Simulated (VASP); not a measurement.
# CdGaAsS (an interface model): single point with PBEsol

System: CdGaAsS (an interface model).

```
CELL_PARAMETERS angstrom
4.12208 0.00000 0.00000
0.00000 6.71709 0.00000
0.00000 0.00000 13.98430
ATOMIC_POSITIONS crystal
Cd 0.50000 0.99204 0.99753
Cd 0.00000 0.47361 0.07952
Cd 0.00000 0.97361 0.26093
Cd 0.50000 0.49204 0.34292
S 0.50000 0.60694 0.99367
S 0.00000 0.09885 0.09096
S 0.00000 0.59885 0.24948
S 0.50000 0.10694 0.34677
Ga 0.50000 0.00896 0.50823
Ga 0.00000 0.52143 0.59362
Ga 0.00000 0.02143 0.74682
Ga 0.50000 0.50896 0.83222
As 0.50000 0.64207 0.51408
As 0.00000 0.14811 0.58132
As 0.00000 0.64811 0.75912
As 0.50000 0.14207 0.82637
```

```json
{
  "Program": "VASP 6.6.1",
  "Task": "single point",
  "Functional": "PBEsol",
  "Potentials or basis": "VASP PAW PBE potentials, release 64 (Cd, S, Ga_d, As)",
  "Cutoff": "400 eV",
  "k mesh": "6 × 4 × 2",
  "Occupations": "gaussian, width 0.03 eV",
  "Spin": "no spin polarisation"
}
```

```json
{"Pressure": "-1.6 GPa", "Largest force": "0.038 eV/Å", "Band gap on the k mesh": "0.40 eV"}
```

Forces in eV/Å, atoms in the order of the input:
```
Cd   0.000  0.001 -0.014
Cd   0.000 -0.002 -0.001
Cd   0.000 -0.002  0.001
Cd   0.000  0.001  0.014
S    0.000 -0.008 -0.037
S    0.000 -0.001  0.007
S    0.000 -0.001 -0.007
S    0.000 -0.008  0.037
Ga   0.000  0.003 -0.010
Ga   0.000  0.000 -0.001
Ga   0.000  0.000  0.001
Ga   0.000  0.003  0.010
As   0.000  0.005  0.018
As   0.000  0.003 -0.003
As   0.000  0.003  0.003
As   0.000  0.005 -0.018
```

Stress tensor (GPa, compression positive):
```
-2.35  0.00  0.00
 0.00 -2.02  0.00
 0.00  0.00 -0.53
```

Levels at points of the mesh, in eV from the valence-band top:
```tsv
k point	band 68	band 69	band 70	band 71	band 72	band 73	band 74	band 75	band 76	band 77
(0.00, 0.00, 0.00)	-0.86	-0.68	-0.24	-0.07	0.00	0.40	1.29	1.54	1.94	2.14
(0.50, 0.00, 0.00)	-2.00	-1.87	-1.51	-1.02	-1.01	2.35	2.40	2.67	2.71	3.37
(0.00, 0.50, 0.00)	-1.43	-0.69	-0.69	-0.51	-0.51	1.60	1.60	1.78	1.78	2.55
(0.50, 0.50, 0.00)	-1.75	-1.64	-1.64	-1.25	-1.25	1.82	1.82	1.90	1.90	2.85
(0.00, 0.00, 0.50)	-1.12	-0.71	-0.61	-0.08	-0.03	1.23	1.55	1.58	1.68	2.11
(0.50, 0.00, 0.50)	-1.95	-1.83	-1.43	-1.25	-1.22	2.84	2.89	3.05	3.11	3.38
(0.00, 0.50, 0.50)	-1.23	-0.87	-0.87	-0.76	-0.76	1.62	1.62	2.12	2.12	2.54
(0.50, 0.50, 0.50)	-1.73	-1.62	-1.62	-1.31	-1.30	1.96	1.96	2.07	2.07	2.85
```

It took 24 min on 1 thread of Intel Xeon 8259CL, on a shared host, peak memory 0.64 GiB.

Caveat: semilocal functionals underestimate gaps, and a narrow one can read as zero; the PAW data sets were made with another functional, which shifts forces and pressure a little.
